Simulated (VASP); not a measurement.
# NbC (Fm-3m) in VASP: single point with PBE

Aim: the single point of NbC with PBE.

All numbers are computed with VASP 6.6.1; they aren't measurements. Logs are shortened: lines on timing, memory, paths and dates and some standing lists are left out, and cuts for length are marked.

## (1) The cell of the first run

It takes space group Fm-3m (No. 225, cubic). Conventional cell: a = 4.485 Å, b = 4.485 Å, c = 4.485 Å, α = 90.00°, β = 90.00°, γ = 90.00°. Nb (site symmetry m-3m) has 6 C at 2.24 Å within 3.0 Å. Within 3.0 Å of C (site symmetry m-3m) lie 6 Nb at 2.24 Å.

## (2) Single point, PBE, non-collinear spin, zero start, spin-orbit coupling

POSCAR reads:

```
NbC
1.0
    0.0000000000      2.2425431907      2.2425431907
    2.2425431907      0.0000000000      2.2425431907
    2.2425431907      2.2425431907      0.0000000000
Nb C
1 1
Direct
    0.0000000000      0.0000000000      0.0000000000
    0.5000000000      0.5000000000      0.5000000000
```

INCAR.step1 reads:

```
SYSTEM = NbC
PREC     = Accurate       ! precision mode
ENCUT    = 520            ! plane-wave cutoff, eV
EDIFF    = 1E-6           ! SCF threshold, eV
ISMEAR   = 0              ! smearing method
SIGMA    = 0.1            ! smearing width, eV
LREAL    = .False.        ! projectors in reciprocal space
LASPH    = .True.         ! aspherical terms in the spheres
NELM     = 200            ! most SCF steps
ALGO     = Normal         ! electronic algorithm
ISIF     = 2              ! what is computed and relaxed
LWAVE    = .False.        ! write WAVECAR
LCHARG   = .True.         ! write CHGCAR
MAGMOM   = 0 0 0 0 0 0    ! initial moments
LSORBIT  = .True.         ! spin-orbit coupling
GGA_COMPAT= .False.      
LORBMOM  = .True.       
LMAXMIX  = 4              ! l up to which the mixer works
GGA      = PE             ! functional
NBANDS   = 29             ! bands
NEDOS    = 2001           ! points of the DOS
LORBIT   = 11             ! projections on sites
```

KPOINTS.step1 reads:

```
regular mesh
0
Gamma
  16 16 16
  0 0 0
```

INCAR.step2 reads:

```
SYSTEM = NbC
PREC     = Accurate       ! precision mode
ENCUT    = 520            ! plane-wave cutoff, eV
EDIFF    = 1E-6           ! SCF threshold, eV
ISMEAR   = -5             ! smearing method
SIGMA    = 0.1            ! smearing width, eV
LREAL    = .False.        ! projectors in reciprocal space
LASPH    = .True.         ! aspherical terms in the spheres
NELM     = 200            ! most SCF steps
ALGO     = Normal         ! electronic algorithm
ISIF     = 2              ! what is computed and relaxed
LWAVE    = .False.        ! write WAVECAR
LCHARG   = .False.        ! write CHGCAR
MAGMOM   = 0 0 0 0 0 0    ! initial moments
LORBIT   = 11             ! projections on sites
LSORBIT  = .True.         ! spin-orbit coupling
GGA_COMPAT= .False.      
LORBMOM  = .True.       
LMAXMIX  = 4              ! l up to which the mixer works
GGA      = PE             ! functional
NBANDS   = 29             ! bands
NEDOS    = 2001           ! points of the DOS
ICHARG   = 11             ! starting density
```

KPOINTS.step2 reads:

```
regular mesh
0
Gamma
  24 24 24
  0 0 0
```

Potentials or basis: VASP PAW PBE potentials, release 64 (Nb_sv, C).

Launch:

```console
$ cat potpaw_PBE.64/Nb_sv/POTCAR potpaw_PBE.64/C/POTCAR > POTCAR
$ cp INCAR.step1 INCAR
$ cp KPOINTS.step1 KPOINTS
$ mpirun -np 1 vasp_ncl > vasp.out
$ cp INCAR.step2 INCAR
$ cp KPOINTS.step2 KPOINTS
$ mpirun -np 1 vasp_ncl > vasp.out
```

OUTCAR:

```text
SYSTEM = NbC
   PREC = Accurate
   ENCUT = 520
   EDIFF = 1E-6
   ISMEAR = -5
   LREAL = .False.
   LASPH = .True.
   NELM = 200
   ISIF = 2
   LORBIT = 11
   LSORBIT = .True.
   GGA = PE
   ICHARG = 11

 ion  position               nearest neighbor table
   1  0.000  0.000  0.000-   2 2.24   2 2.24   2 2.24   2 2.24   2 2.24   2 2.24
   2  0.500  0.500  0.500-   1 2.24   1 2.24   1 2.24   1 2.24   1 2.24   1 2.24

  LATTYP: Found a face centered cubic cell.
 ALAT       =     4.4850863814

  Lattice vectors:

 A1 = (   0.0000000000,   2.2425431907,   2.2425431907)
 A2 = (   2.2425431907,   0.0000000000,   2.2425431907)
 A3 = (   2.2425431907,   2.2425431907,   0.0000000000)

Analysis of symmetry for initial positions (statically):
=====================================================================
 Subroutine PRICEL returns:
 Original cell was already a primitive cell.

 Routine SETGRP: Setting up the symmetry group for a
 face centered cubic supercell.

 Subroutine GETGRP returns: Found 48 space group operations
 (whereof 48 operations were pure point group operations)
 out of a pool of 48 trial point group operations.

The static configuration has the point symmetry O_h .

Analysis of symmetry for dynamics (positions and initial velocities):
=====================================================================
 Subroutine PRICEL returns:
 Original cell was already a primitive cell.

 Routine SETGRP: Setting up the symmetry group for a
 face centered cubic supercell.

 Subroutine GETGRP returns: Found 48 space group operations
 (whereof 48 operations were pure point group operations)
 out of a pool of 48 trial point group operations.

The dynamic configuration has the point symmetry O_h .

Analysis of structural, dynamic, and magnetic symmetry:
=====================================================================
 Subroutine PRICEL returns:
 Original cell was already a primitive cell.

 Routine SETGRP: Setting up the symmetry group for a
 face centered cubic supercell.

 Subroutine GETGRP returns: Found 48 space group operations
 (whereof 48 operations were pure point group operations)
 out of a pool of 48 trial point group operations.

The overall configuration has the point symmetry O_h .

 Subroutine INISYM returns: Found 48 space group operations
 (whereof 48 operations are pure point group operations),
 and found     1 'primitive' translations

----------------------------------------------------------------------------------------

                                     Primitive cell

  volume of cell :      22.5555

  direct lattice vectors                    reciprocal lattice vectors
     0.000000000  2.242543191  2.242543191    -0.222961146  0.222961146  0.222961146
     2.242543191  0.000000000  2.242543191     0.222961146 -0.222961146  0.222961146
     2.242543191  2.242543191  0.000000000     0.222961146  0.222961146 -0.222961146

  length of vectors
     3.171434994  3.171434994  3.171434994     0.386180033  0.386180033  0.386180033

  position of ions in fractional coordinates (direct lattice)
     0.000000000  0.000000000  0.000000000
     0.500000000  0.500000000  0.500000000

  ion indices of the primitive-cell ions
   primitive index   ion index
                 1           1
                 2           2

----------------------------------------------------------------------------------------

 KPOINTS: regular mesh

Automatic generation of k-mesh.
 Grid dimensions read from file:
 generate k-points for:   24   24   24

 Generating k-lattice:

  Cartesian coordinates                     Fractional coordinates (reciprocal lattice)
    -0.009290048  0.009290048  0.009290048     0.041666667  0.000000000  0.000000000
     0.009290048 -0.009290048  0.009290048     0.000000000  0.041666667  0.000000000
     0.009290048  0.009290048 -0.009290048     0.000000000  0.000000000  0.041666667

  Length of vectors
     0.016090835  0.016090835  0.016090835

[... 78 lines left out ...]
  Thomas-Fermi vector in A             =   2.602700
   LORBIT       =     11    0 simple, 1 ext, 2 COOP (PROOUT), +10 PAW based schemes
   GGA     = PE    functional components
   LHFCALC =     F    Hartree Fock is set to
   AEXX    =    0.0000 exact exchange contribution
   IVDW    =     0    specifies the selected vdW correction
   LEPSILON=     F    determine dielectric tensor
   LRPA    =     F    only Hartree local field effects (RPA)
 Fermi weights with tetrahedron method with Bloechl corrections
  energy-cutoff  :      520.00
  volume of cell :       22.56
 maximum number of plane-waves:      1240

 number of electron      16.9999998 magnetization      -0.0000000     -0.0000000      0.0000000

 Free energy of the ion-electron system (eV)
  ---------------------------------------------------
  ext. energy  EPLUGINS =         0.00000000
  ---------------------------------------------------
  free energy    TOTEN  =       -20.62770235 eV

  energy without entropy =      -20.62770235  energy(sigma->0) =      -20.62770235

 E-fermi :  12.4495     XC(G=0): -13.0323

 val. band max:       12.4508933916   @ k =  -0.4583   0.3750   0.1667
 cond. band min:      12.4523113805   @ k =  -0.4167   0.3333   0.0833
 fundamental gap:      0.0014179889
 Fermi energy:        12.4495219123

 k-point     1 :       0.0000    0.0000    0.0000
  band No.  band energies     occupation
      1     -43.3576      1.00000
      2     -43.3576      1.00000
      3     -20.4814      1.00000
      4     -20.4814      1.00000
      5     -18.3846      1.00000
      6     -18.3846      1.00000
[... 757 lines left out ...]
     28      21.1481      0.00000
     29      25.1646      0.00000

 [... further k-points ...]

------------------------ aborting loop because EDIFF is reached ----------------------------------------

  FORCE on cell =-STRESS in cart. coord.  units (eV):
  Direction    XX          YY          ZZ          XY          YZ          ZX
  --------------------------------------------------------------------------------------
  -------------------------------------------------------------------------------------
  Total       -0.0260246     -0.0260246     -0.0260246      0.0000000      0.0000000      0.0000000
  in kB       -1.8485996     -1.8485996     -1.8485996      0.0000000      0.0000000      0.0000000
  external PRESSURE =      -1.8485996 kB  Pullay stress =       0.0000000 kB

 VOLUME and BASIS-vectors are now :
 -----------------------------------------------------------------------------
  energy-cutoff  :      520.00
  volume of cell :       22.56
      direct lattice vectors                 reciprocal lattice vectors
     0.000000000  2.242543191  2.242543191    -0.222961146  0.222961146  0.222961146
     2.242543191  0.000000000  2.242543191     0.222961146 -0.222961146  0.222961146
     2.242543191  2.242543191  0.000000000     0.222961146  0.222961146 -0.222961146

 POSITION                                       TOTAL-FORCE (eV/Angst)
 -----------------------------------------------------------------------------------
      0.00000      0.00000      0.00000         0.000000      0.000000      0.000000
      2.24254      2.24254      2.24254         0.000000      0.000000      0.000000
 -----------------------------------------------------------------------------------
    total drift:                                0.000000     -0.000000     -0.000000

  FREE ENERGIE OF THE ION-ELECTRON SYSTEM (eV)
  ---------------------------------------------------
  free  energy   TOTEN  =       -20.6277023525 eV

  energy  without entropy=      -20.6277023525  energy(sigma->0) =      -20.62770235

 orbital moment (x)

 # of ion     p       d       tot
 ----------------------------------------
  1         0.000  -0.000  -0.000
  2        -0.000   0.000  -0.000
 ----------------------------------------
           -0.000  -0.000  -0.000

 orbital moment (y)

 # of ion     p       d       tot
 ----------------------------------------
  1         0.000  -0.000  -0.000
  2        -0.000   0.000  -0.000
 ----------------------------------------
           -0.000  -0.000  -0.000

 orbital moment (z)

 # of ion     p       d       tot
 ----------------------------------------
  1         0.000   0.000   0.000
  2        -0.000   0.000  -0.000
 ----------------------------------------
           -0.000   0.000  -0.000

 Spin-Orbit-Coupling matrix elements

 Ion:    1  E_soc:     -0.1645810
 l=   1
     0.0000000    -0.0258860    -0.0258860
    -0.0258860     0.0000000    -0.0258860
    -0.0258860    -0.0258860     0.0000000
 l=   2
     0.0000000    -0.0003298     0.0000000    -0.0003298    -0.0012144
    -0.0003298     0.0000000    -0.0009108    -0.0003298    -0.0003036
     0.0000000    -0.0009108     0.0000000    -0.0009108     0.0000000
    -0.0003298    -0.0003298    -0.0009108     0.0000000    -0.0003036
    -0.0012144    -0.0003036     0.0000000    -0.0003036     0.0000000
 l=   3
     0.0000000     0.0000000     0.0000000     0.0000000     0.0000000     0.0000000     0.0000000
     0.0000000     0.0000000     0.0000000     0.0000000     0.0000000     0.0000000     0.0000000
     0.0000000     0.0000000     0.0000000     0.0000000     0.0000000     0.0000000     0.0000000
     0.0000000     0.0000000     0.0000000     0.0000000     0.0000000     0.0000000     0.0000000
     0.0000000     0.0000000     0.0000000     0.0000000     0.0000000     0.0000000     0.0000000
     0.0000000     0.0000000     0.0000000     0.0000000     0.0000000     0.0000000     0.0000000
     0.0000000     0.0000000     0.0000000     0.0000000     0.0000000     0.0000000     0.0000000

 Ion:    2  E_soc:     -0.0000840
 l=   1
     0.0000000    -0.0000140    -0.0000140
    -0.0000140     0.0000000    -0.0000140
    -0.0000140    -0.0000140     0.0000000
 l=   2
     0.0000000     0.0000000     0.0000000     0.0000000     0.0000000
     0.0000000     0.0000000     0.0000000     0.0000000     0.0000000
     0.0000000     0.0000000     0.0000000     0.0000000     0.0000000
     0.0000000     0.0000000     0.0000000     0.0000000     0.0000000
     0.0000000     0.0000000     0.0000000     0.0000000     0.0000000
 l=   3
     0.0000000     0.0000000     0.0000000     0.0000000     0.0000000     0.0000000     0.0000000
     0.0000000     0.0000000     0.0000000     0.0000000     0.0000000     0.0000000     0.0000000
     0.0000000     0.0000000     0.0000000     0.0000000     0.0000000     0.0000000     0.0000000
     0.0000000     0.0000000     0.0000000     0.0000000     0.0000000     0.0000000     0.0000000
     0.0000000     0.0000000     0.0000000     0.0000000     0.0000000     0.0000000     0.0000000
     0.0000000     0.0000000     0.0000000     0.0000000     0.0000000     0.0000000     0.0000000
     0.0000000     0.0000000     0.0000000     0.0000000     0.0000000     0.0000000     0.0000000

 total charge

# of ion       s       p       d       tot
------------------------------------------
    1        2.165   6.081   2.381  10.626
    2        0.879   1.527   0.000   2.406
--------------------------------------------------
tot          3.044   7.608   2.381  13.032

 magnetization (x)

# of ion       s       p       d       tot
------------------------------------------
    1       -0.000   0.000   0.000  -0.000
    2        0.000   0.000   0.000   0.000
--------------------------------------------------
tot         -0.000   0.000   0.000   0.000

 magnetization (y)

# of ion       s       p       d       tot
------------------------------------------
    1       -0.000  -0.000   0.000  -0.000
    2        0.000   0.000   0.000   0.000
--------------------------------------------------
tot         -0.000   0.000   0.000   0.000

 magnetization (z)

# of ion       s       p       d       tot
------------------------------------------
    1        0.000  -0.000   0.000  -0.000
    2        0.000   0.000   0.000   0.000
--------------------------------------------------
tot          0.000  -0.000   0.000  -0.000
```

Run time: 15 min. Hardware: 1 thread of Oxide Virtual Turin-like, shared host; peak memory 0.44 GiB.

What came out:

```
Net moment                                            : 0.00 μB per cell
Valence electrons inside the program's atomic spheres : Nb 10.63; C 2.41
```

Moments on the atoms (μB; x, y, z):
```
Nb  0.00 0.00 0.00
C   0.00 0.00 0.00
```
